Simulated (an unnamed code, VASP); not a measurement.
**AlNi2 in VASP and in the unnamed code**

The input INCAR:

```
SYSTEM = AlNi2
ALGO     = Normal         ! electronic algorithm
EDIFF    = 1E-6           ! SCF threshold, eV
ENCUT    = 600            ! plane-wave cutoff, eV
GGA      = PE             ! functional
GGA_COMPAT= .False.      
ISIF     = 2              ! what is computed and relaxed
ISMEAR   = 0              ! smearing method
LASPH    = .True.         ! aspherical terms in the spheres
LCHARG   = .False.        ! write CHGCAR
LREAL    = .False.        ! projectors in reciprocal space
LWAVE    = .False.        ! write WAVECAR
NBANDS   = 32             ! bands
NELM     = 120            ! most SCF steps
PREC     = Accurate       ! precision mode
SIGMA    = 0.2            ! smearing width, eV
```

Contents of KPOINTS:

```
k-points
0
Gamma
  8 6 4
  0 0 0
```

The input POSCAR:

```
AlNi2
1.0
    2.6457567717      0.0000000000      0.0000000000
    0.0000000001      4.5825851531      0.0000000000
    0.0000000000      0.0000000000      6.1717777227
Al Ni
2 4
Direct
    0.5000000000      0.5000000000      0.0000000000
    0.0000000000      0.0000000000      0.0000000000
    1.0000000000      0.3333333333      0.6923495059
    0.5000000000      0.8333333333      0.6923495059
    1.0000000000      0.3333333333      0.3076504941
    0.5000000000      0.8333333333      0.3076504941
```

Input for the unnamed code:

```yaml
crystal:
  lattice:
    - [2.6457567717, 0.0, 0.0]
    - [1.0e-10, 4.5825851531, 0.0]
    - [0.0, 0.0, 6.1717777227]
  atoms:
    - { symbol: Al, position: [0.5, 0.5, 0.0] }
    - { symbol: Al, position: [0.0, 0.0, 0.0] }
    - { symbol: Ni, position: [1.0, 0.3333333333, 0.6923495059] }
    - { symbol: Ni, position: [0.5, 0.8333333333, 0.6923495059] }
    - { symbol: Ni, position: [1.0, 0.3333333333, 0.3076504941] }
    - { symbol: Ni, position: [0.5, 0.8333333333, 0.3076504941] }
basis:
  ecutwfc: 420
kpoints:
  mp_grid: { grid: [8, 6, 4] }
hamiltonian:
  xc: pbe
scf:
  occupations: { method: gaussian, width: 0.2 }
  lower_state_search: "off"
output:
  forces: true
  stress: true
  eigenvalues: true
```

Alike in both runs: task single point; functional PBE; k mesh 8 × 6 × 4; occupations gaussian, width 0.2 eV; no spin polarisation.

```csv
,VASP,unnamed code
version,VASP 6.6.1,unnamed code
potentials or method,"VASP PAW PBE potentials, release 64 (Al, Ni), cutoff 600 eV","scalar-relativistic, plane waves, PAW"
valence electrons in the cell,46,78
```

The unnamed code gave:

```
gap on the k mesh at the Fermi level (eV)                     : none
pressure (GPa)                                                : 0.0
traceless stress, the component that is largest in VASP (GPa) : 0.06
rms of the force components (eV/Å)                            : 0.004
```

Question: Estimate VASP's values.

Answer: gap on the k mesh at the Fermi level (eV): none; pressure (GPa): 0.2; traceless stress, the component that is largest in VASP (GPa): -0.08; rms of the force components (eV/Å): 0.010.

Atom by atom the forces differ by 0.007 eV/Å (rms over components). A gap of «none» marks a metal or a gap that the smearing closes. VASP's potentials hold 46 valence electrons a cell and the unnamed code's 78, so a difference there can come from the potentials and not from the codes.

How long it took:

|  | VASP | unnamed code |
| --- | --- | --- |
| wall time | not given | 8.2 s |
| run on | 1 core | 1 thread |
| processor | AMD EPYC 7R13 | Intel Xeon 6975P-C (Granite Rapids) |
| launch command | `mpirun -np 1 vasp_std > vasp.out` | `dft run input.yaml --threads 1 --pin off --max-ram 2560MiB --backend cpu --events-out ev --progress --plain --runs-dir out` |

Each time is that of a single run on a shared host, so it is rough. A run may also have computed things that aren't shown. The unnamed code was a development build. These times show the scale of the cost.
